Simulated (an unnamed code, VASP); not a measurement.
**AlZn36H9C3O36: VASP beside the unnamed code**

```
Zn O C H Al
1.0
     9.75000    0.00000    0.00000
     0.00000   10.41400    0.00000
     0.00000    0.00000   22.06736
Zn O C H Al
36 36 3 9 1
Direct
  0.16667 0.00000 0.11329
  0.00000 0.25000 0.15580
  0.00037 0.00197 0.24256
  0.16642 0.25463 0.28265
  0.16469 0.00146 0.37157
  0.00092 0.27061 0.39908
  0.16667 0.50000 0.11329
  0.00000 0.75000 0.15580
  0.00027 0.50367 0.24275
  0.17054 0.75295 0.28463
  0.16699 0.50568 0.37411
  0.00142 0.76722 0.39737
  0.50000 0.00000 0.11329
  0.33333 0.25000 0.15580
  0.33327 0.00394 0.24174
  0.50017 0.25453 0.28267
  0.50164 0.00119 0.37152
  0.33329 0.27343 0.39890
  0.50000 0.50000 0.11329
  0.33333 0.75000 0.15580
  0.33338 0.50252 0.24265
  0.49637 0.75287 0.28440
  0.49966 0.50558 0.37423
  0.33395 0.74897 0.42097
  0.83333 0.00000 0.11329
  0.66667 0.25000 0.15580
  0.66625 0.00201 0.24254
  0.83331 0.25364 0.28242
  0.83316 0.00238 0.37323
  0.66551 0.27036 0.39911
  0.83333 0.50000 0.11329
  0.66667 0.75000 0.15580
  0.66635 0.50355 0.24279
  0.83339 0.75322 0.28179
  0.83325 0.50080 0.37417
  0.66534 0.76726 0.39733
  0.16667 0.18850 0.11329
  0.00000 0.43850 0.15580
  0.00033 0.19170 0.24306
  0.16675 0.44432 0.28510
  0.16783 0.19194 0.37052
  0.00100 0.44702 0.41295
  0.16667 0.68850 0.11329
  0.00000 0.93850 0.15580
  0.00239 0.69324 0.24355
  0.16825 0.94369 0.28438
  0.17362 0.69652 0.37186
  0.99980 0.94400 0.41047
  0.50000 0.18850 0.11329
  0.33333 0.43850 0.15580
  0.33328 0.19312 0.24304
  0.49989 0.44417 0.28512
  0.49861 0.19170 0.37054
  0.33321 0.44886 0.41411
  0.50000 0.68850 0.11329
  0.33333 0.93850 0.15580
  0.33328 0.69157 0.24230
  0.49836 0.94367 0.28433
  0.49378 0.69617 0.37137
  0.33308 0.95114 0.41508
  0.83333 0.18850 0.11329
  0.66667 0.43850 0.15580
  0.66629 0.19172 0.24306
  0.83336 0.44350 0.28436
  0.83328 0.19299 0.37061
  0.66569 0.44674 0.41296
  0.83333 0.68850 0.11329
  0.66667 0.93850 0.15580
  0.66459 0.69312 0.24345
  0.83327 0.94327 0.28387
  0.83343 0.69094 0.36973
  0.66653 0.94404 0.41058
  0.34730 0.73196 0.51395
  0.50410 0.01413 0.53401
  0.16143 0.01227 0.53321
  0.45247 0.72803 0.53155
  0.27942 0.76893 0.55003
  0.31288 0.63135 0.50945
  0.59800 0.97893 0.51218
  0.50567 0.11992 0.53076
  0.50935 0.99173 0.58271
  0.15540 0.11733 0.52688
  0.15895 0.99649 0.58255
  0.06777 0.97175 0.51333
  0.33377 0.94873 0.49770
```

Alike in both runs: task single point; functional revPBE; dispersion D3(BJ); k mesh 1 × 1 × 1; occupations gaussian, width 0.03 eV; no spin polarisation.

|  | VASP | unnamed code |
| --- | --- | --- |
| version | VASP 6.6.1 | unnamed code |
| potentials or method | VASP PAW PBE potentials, release 64 (Zn, O, C, H, Al) | scalar-relativistic, plane waves, PAW |
| plane-wave cutoff (eV) | 520 | 420 |
| valence electrons in the cell | 672 | 672 |

VASP gave:

```
rms of the force components (eV/Å) : 0.303
```

Task: What did the unnamed code give for the same quantities?

Result: rms of the force components (eV/Å): 0.309.

VASP's potentials were made for PBE, not for revPBE.

The k mesh is coarse, so the values compare programs but aren't converged.

Time and hardware:

- unnamed code: 3.8 s of wall time on 1 NVIDIA H100 GPU, with 4 threads of an AMD EPYC 7R13 (Zen 3).

Each run was timed once on a host shared with other jobs, which can slow it. A time includes anything else that the run computed. The unnamed code was a development build.
